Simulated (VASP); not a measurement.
# Be4CuGe (F-43m) in VASP: single point with PBE

Aim: the single point of Be4CuGe with PBE.

Everything below comes from runs of VASP 6.6.1. Logs are shortened: lines on timing, memory, paths and dates and some standing lists are left out, and cuts for length are marked.

### 1 The cell of the first run

Symmetry: F-43m, No. 216, cubic system. Conventional cell: a = 6.246 Å, b = 6.246 Å, c = 6.246 Å, α = 90.00°, β = 90.00°, γ = 90.00°. Be (site symmetry 3m) has 6 Be at 2.20 to 2.22 Å and 3 Cu at 2.59 Å and 3 Ge at 2.59 Å within 2.9 Å. Cu (site symmetry -43m) has 12 Be at 2.59 Å and 4 Ge at 2.70 Å within 3.4 Å. Within 3.4 Å of Ge (site symmetry -43m) lie 12 Be at 2.59 Å and 4 Cu at 2.70 Å.

### 2 Single point, PBE

Input file INCAR:

```
SYSTEM = Be4CuGe
PREC = Accurate
ENCUT = 600
EDIFF = 1E-6
ISMEAR = -1
SIGMA = 0.05
LREAL = .FALSE.
LASPH = .TRUE.
NELM = 120
ALGO = Normal
ISIF = 2
LWAVE = .FALSE.
LCHARG = .TRUE.
GGA = PE
LELF = .TRUE.
LVHAR = .TRUE.
ISYM = 0
NBANDS = 26
GGA_COMPAT = .FALSE.
```

Input file KPOINTS:

```
Automatic mesh
0
Gamma
  4 4 4
  0.5 0.5 0.5
```

Input file POSCAR:

```
Be4CuGe
1.0
    0.0000000000      3.1230500000      3.1230500000
    3.1230500000      0.0000000000      3.1230500000
    3.1230500000      3.1230500000      0.0000000000
Be Cu Ge
4 1 1
Direct
    0.3756900000      0.3756900000      0.3756900000
    0.8729400000      0.3756900000      0.3756900000
    0.3756900000      0.3756900000      0.8729400000
    0.3756900000      0.8729400000      0.3756900000
    0.7500000000      0.7500000000      0.7500000000
    0.0000000000      0.0000000000      0.0000000000
```

Potentials or basis: VASP PAW PBE potentials, release 64 (Be, Cu, Ge_d).

The run is started by

```sh
cat potpaw_PBE.64/Be/POTCAR potpaw_PBE.64/Cu/POTCAR potpaw_PBE.64/Ge_d/POTCAR > POTCAR
mpirun -np 1 vasp_std > vasp.out
```

OUTCAR:

```text
SYSTEM = Be4CuGe
   PREC = Accurate
   ENCUT = 600
   EDIFF = 1E-6
   ISMEAR = -1
   LREAL = .FALSE.
   LASPH = .TRUE.
   NELM = 120
   ISIF = 2
   GGA = PE
   ISYM = 0

 ion  position               nearest neighbor table
   1  0.376  0.376  0.376-   2 2.20   3 2.20   4 2.20   3 2.22   4 2.22   2 2.22   5 2.59   5 2.59
                             5 2.59   6 2.59   6 2.59   6 2.59
   2  0.873  0.376  0.376-   1 2.20   3 2.20   4 2.20   1 2.22   3 2.22   4 2.22   5 2.59   5 2.59
                             5 2.59   6 2.59   6 2.59   6 2.59
   3  0.376  0.376  0.873-   1 2.20   2 2.20   4 2.20   1 2.22   4 2.22   2 2.22   5 2.59   5 2.59
                             5 2.59   6 2.59   6 2.59   6 2.59
   4  0.376  0.873  0.376-   1 2.20   2 2.20   3 2.20   3 2.22   1 2.22   2 2.22   5 2.59   5 2.59
                             5 2.59   6 2.59   6 2.59   6 2.59
   5  0.750  0.750  0.750-   2 2.59   3 2.59   4 2.59   1 2.59   1 2.59   1 2.59   4 2.59   2 2.59
                             4 2.59   3 2.59   2 2.59   3 2.59   6 2.70   6 2.70   6 2.70   6 2.70
   6  0.000  0.000  0.000-   2 2.59   3 2.59   3 2.59   4 2.59   2 2.59   4 2.59   1 2.59   1 2.59
                             1 2.59   2 2.59   3 2.59   4 2.59   5 2.70   5 2.70   5 2.70   5 2.70

IMPORTANT INFORMATION: All symmetrisations will be switched off!
NOSYMM: (Re-)initialisation of all symmetry stuff for point group C_1.

----------------------------------------------------------------------------------------

                                     Primitive cell

  volume of cell :      60.9210

  direct lattice vectors                    reciprocal lattice vectors
     0.000000000  3.123050000  3.123050000    -0.160099902  0.160099902  0.160099902
     3.123050000  0.000000000  3.123050000     0.160099902 -0.160099902  0.160099902
     3.123050000  3.123050000  0.000000000     0.160099902  0.160099902 -0.160099902

  length of vectors
     4.416659666  4.416659666  4.416659666     0.277301165  0.277301165  0.277301165

  position of ions in fractional coordinates (direct lattice)
     0.375690000  0.375690000  0.375690000
     0.872940000  0.375690000  0.375690000
     0.375690000  0.375690000  0.872940000
     0.375690000  0.872940000  0.375690000
     0.750000000  0.750000000  0.750000000
     0.000000000  0.000000000  0.000000000

  ion indices of the primitive-cell ions
   primitive index   ion index
                 1           1
                 2           2
                 3           3
                 4           4
                 5           5
                 6           6

----------------------------------------------------------------------------------------

 KPOINTS: Automatic mesh

Automatic generation of k-mesh.
 Grid dimensions read from file:
 generate k-points for:    4    4    4

 Generating k-lattice:

  Cartesian coordinates                     Fractional coordinates (reciprocal lattice)
    -0.040024976  0.040024976  0.040024976     0.250000000  0.000000000  0.000000000
     0.040024976 -0.040024976  0.040024976     0.000000000  0.250000000  0.000000000
     0.040024976  0.040024976 -0.040024976     0.000000000  0.000000000  0.250000000

  Length of vectors
     0.069325291  0.069325291  0.069325291

  Shift w.r.t. Gamma in fractional coordinates (k-lattice)
     0.500000000  0.500000000  0.500000000

 Subroutine IBZKPT returns following result:
 ===========================================

 Found    128 irreducible k-points:

 Following reciprocal coordinates:
            Coordinates               Weight
  0.125000  0.125000  0.125000      2.000000
  0.125000  0.000000  0.000000      2.000000
  0.000000  0.000000 -0.125000      2.000000
  0.000000  0.125000  0.000000      2.000000
  0.375000  0.125000  0.125000      2.000000
  0.125000  0.375000  0.125000      2.000000
[... 16 lines left out ...]
  0.000000  0.500000 -0.125000      2.000000
  0.500000  0.000000 -0.125000      2.000000
 [... further k-points ...]
   k-points           NKPTS =    128   k-points in BZ     NKDIM =    128   number of bands    NBANDS=     26
   number of dos      NEDOS =    301   number of ions     NIONS =      6
   total plane-waves  NPLWV =  46656
   dimension x,y,z NGX =    36 NGY =   36 NGZ =   36
   dimension x,y,z NGXF=    72 NGYF=   72 NGZF=   72
   ions per type =               4   1   1
   NGX,Y,Z   is equivalent  to a cutoff of  13.55, 13.55, 13.55 a.u.
   NGXF,Y,Z  is equivalent  to a cutoff of  27.10, 27.10, 27.10 a.u.
 SYSTEM =  Be4CuGe
   PREC   = accura    normal or accurate (medium, high low for compatibility)
   ISTART =      0    job   : 0-new  1-cont  2-samecut
   ICHARG =      2    charge: 1-file 2-atom 10-const
   ISPIN  =      1    spin polarized calculation?
   LNONCOLLINEAR =      F non collinear calculations
   LSORBIT =      F    spin-orbit coupling
   LASPH  =      T    aspherical Exc in radial PAW
   ENCUT  =  600.0 eV  44.10 Ry    6.64 a.u.   8.82  8.82  8.82*2*pi/ulx,y,z
   NELM   =    120;   NELMIN=  2; NELMDL= -5     # of ELM steps
   EDIFF  = 0.1E-05   stopping-criterion for ELM
   LREAL  =      F    real-space projection
   EDIFFG = 0.1E-04   stopping-criterion for IOM
   NSW    =      0    number of steps for IOM
   IBRION =     -1    ionic relax: 0-MD 1-quasi-New 2-CG
   NFREE  =      0    steps in history (QN), initial steepest desc. (CG)
   ISIF   =      2    stress and relaxation
   ISYM   =      0    0-nonsym 1-usesym 2-fastsym
   POTIM  = 0.5000    time-step for ionic-motion
   TEBEG  =    0.0;   TEEND  =   0.0 temperature during run
   PSTRESS=    0.0 pullay stress
   NELECT =      33.0000    total number of electrons
   NUPDOWN=      -1.0000    fix difference up-down
   EMIN   =  10.00;   EMAX   =-10.00  energy-range for DOS
   EFERMI =   0.00;   METHOD = LEGACY
   ISMEAR =    -1;   SIGMA  =   0.05  broadening in eV -4-tet -1-fermi 0-gaus
   EFERMI_NEDOS =   21; number of points for ismear=-14 and -15
   IALGO  =     38    algorithm
   IMIX   =      4    mixing-type and parameters
     AMIX     =   0.40;   BMIX     =  1.00
     AMIX_MAG =   1.60;   BMIX_MAG =  1.00
  volume/ion in A,a.u.               =      10.15        68.52
  Fermi-wavevector in a.u.,A,eV,Ry     =   1.334516  2.521870 24.231074  1.780934
  Thomas-Fermi vector in A             =   2.463292
   LORBIT       =      0    0 simple, 1 ext, 2 COOP (PROOUT), +10 PAW based schemes
   GGA     = PE    functional components
   LHFCALC =     F    Hartree Fock is set to
   AEXX    =    0.0000 exact exchange contribution
   IVDW    =     0    specifies the selected vdW correction
   LEPSILON=     F    determine dielectric tensor
   LRPA    =     F    only Hartree local field effects (RPA)
 non-spin polarized calculation
  energy-cutoff  :      600.00
  volume of cell :       60.92
 maximum number of plane-waves:      2038
   NGX = 17   NGY = 17   NGZ = 17

 number of electron      32.9999977 magnetization

 Free energy of the ion-electron system (eV)
  ---------------------------------------------------
  ext. energy  EPLUGINS =         0.00000000
  ---------------------------------------------------
  free energy    TOTEN  =       -22.22917711 eV

  energy without entropy =      -22.20201679  energy(sigma->0) =      -22.21559695

 E-fermi :   7.7175     XC(G=0): -11.3572

 val. band max:        7.6864350684   @ k =   0.1250   0.1250   0.1250
 cond. band min:       7.8048790904   @ k =  -0.3750   0.5000   0.5000
 fundamental gap:      0.1184440220
 Fermi energy:         7.7175416288

 k-point     1 :       0.1250    0.1250    0.1250
  band No.  band energies     occupation
      1     -17.2611      2.00000
      2     -17.2611      2.00000
      3     -17.2592      2.00000
      4     -17.2590      2.00000
      5     -17.2590      2.00000
      6      -4.6924      2.00000
[... 18 lines left out ...]
     25      13.1349      0.00000
     26      19.4066      0.00000

 k-point     2 :       0.1250    0.0000    0.0000
  band No.  band energies     occupation
      1     -17.2611      2.00000
      2     -17.2611      2.00000
      3     -17.2592      2.00000
      4     -17.2590      2.00000
      5     -17.2590      2.00000
      6      -4.6924      2.00000
[... 18 lines left out ...]
     25      13.1349      0.00000
     26      19.4064      0.00000

 k-point     3 :       0.0000    0.0000   -0.1250
  band No.  band energies     occupation
      1     -17.2611      2.00000
      2     -17.2611      2.00000
      3     -17.2592      2.00000
      4     -17.2590      2.00000
      5     -17.2590      2.00000
      6      -4.6924      2.00000
[... 18 lines left out ...]
     25      13.1349      0.00000
     26      19.4014      0.00000

 k-point     4 :       0.0000    0.1250    0.0000
  band No.  band energies     occupation
      1     -17.2611      2.00000
      2     -17.2611      2.00000
      3     -17.2592      2.00000
      4     -17.2590      2.00000
      5     -17.2590      2.00000
      6      -4.6924      2.00000
[... 18 lines left out ...]
     25      13.1349      0.00000
     26      19.4667      0.00000
[... 496 lines left out ...]
      1     -17.2612      2.00000
      2     -17.2608      2.00000
      3     -17.2585      2.00000
      4     -17.2572      2.00000
      5     -17.2568      2.00000
      6      -3.1951      2.00000
[... 18 lines left out ...]
     25      16.3679      0.00000
     26      16.6940      0.00000

 k-point    23 :       0.0000    0.5000   -0.1250
  band No.  band energies     occupation
      1     -17.2612      2.00000
      2     -17.2608      2.00000
      3     -17.2585      2.00000
      4     -17.2572      2.00000
      5     -17.2568      2.00000
      6      -3.1951      2.00000
[... 18 lines left out ...]
     25      16.3679      0.00000
     26      16.6940      0.00000

 k-point    24 :       0.5000    0.0000   -0.1250
  band No.  band energies     occupation
      1     -17.2612      2.00000
      2     -17.2608      2.00000
      3     -17.2585      2.00000
      4     -17.2572      2.00000
      5     -17.2568      2.00000
      6      -3.1951      2.00000
[... 18 lines left out ...]
     25      16.3679      0.00000
     26      16.6940      0.00000

 [... further k-points ...]

------------------------ aborting loop because EDIFF is reached ----------------------------------------

  FORCE on cell =-STRESS in cart. coord.  units (eV):
  Direction    XX          YY          ZZ          XY          YZ          ZX
  --------------------------------------------------------------------------------------
  -------------------------------------------------------------------------------------
  Total        0.4281927      0.4281848      0.4281875      0.0000197      0.0000201      0.0000206
  in kB       11.2611569     11.2609485     11.2610201      0.0005183      0.0005289      0.0005406
  external PRESSURE =      11.2610418 kB  Pullay stress =       0.0000000 kB

 VOLUME and BASIS-vectors are now :
 -----------------------------------------------------------------------------
  energy-cutoff  :      600.00
  volume of cell :       60.92
      direct lattice vectors                 reciprocal lattice vectors
     0.000000000  3.123050000  3.123050000    -0.160099902  0.160099902  0.160099902
     3.123050000  0.000000000  3.123050000     0.160099902 -0.160099902  0.160099902
     3.123050000  3.123050000  0.000000000     0.160099902  0.160099902 -0.160099902

 POSITION                                       TOTAL-FORCE (eV/Angst)
 -----------------------------------------------------------------------------------
      2.34660      2.34660      2.34660        -0.023784     -0.023783     -0.023783
      2.34660      3.89953      3.89953        -0.023778      0.023745      0.023744
      3.89953      3.89953      2.34660         0.023744      0.023745     -0.023778
      3.89953      2.34660      3.89953         0.023744     -0.023778      0.023745
      4.68458      4.68458      4.68458         0.000039      0.000037      0.000039
      0.00000      0.00000      0.00000         0.000035      0.000035      0.000033
 -----------------------------------------------------------------------------------
    total drift:                                0.000002     -0.000001      0.000000

  FREE ENERGIE OF THE ION-ELECTRON SYSTEM (eV)
  ---------------------------------------------------
  free  energy   TOTEN  =       -22.2291771087 eV

  energy  without entropy=      -22.2020167934  energy(sigma->0) =      -22.21559695
```

It took 6.9 min on 1 thread of Intel Xeon 8481C, shared host; peak memory 0.39 GiB.

Results:

| Item | Value |
| --- | --- |
| Free energy | -22.2292 eV |
| Pressure | 1.1 GPa |
| Largest force | 0.041 eV/Å |
| Band gap on the k mesh | zero (an odd number of electrons rules out a gap without spin polarisation) |

Forces on the atoms (eV/Å):
```
Be  -0.024 -0.024 -0.024
Be  -0.024  0.024  0.024
Be   0.024  0.024 -0.024
Be   0.024 -0.024  0.024
Cu   0.000  0.000  0.000
Ge   0.000  0.000  0.000
```

Caveat: the k points lie up to 0.44 Å⁻¹ apart, too coarse for converged energies and pressures of a metal.

The gap in the log of VASP goes by the Fermi energy; the results here count the filled bands.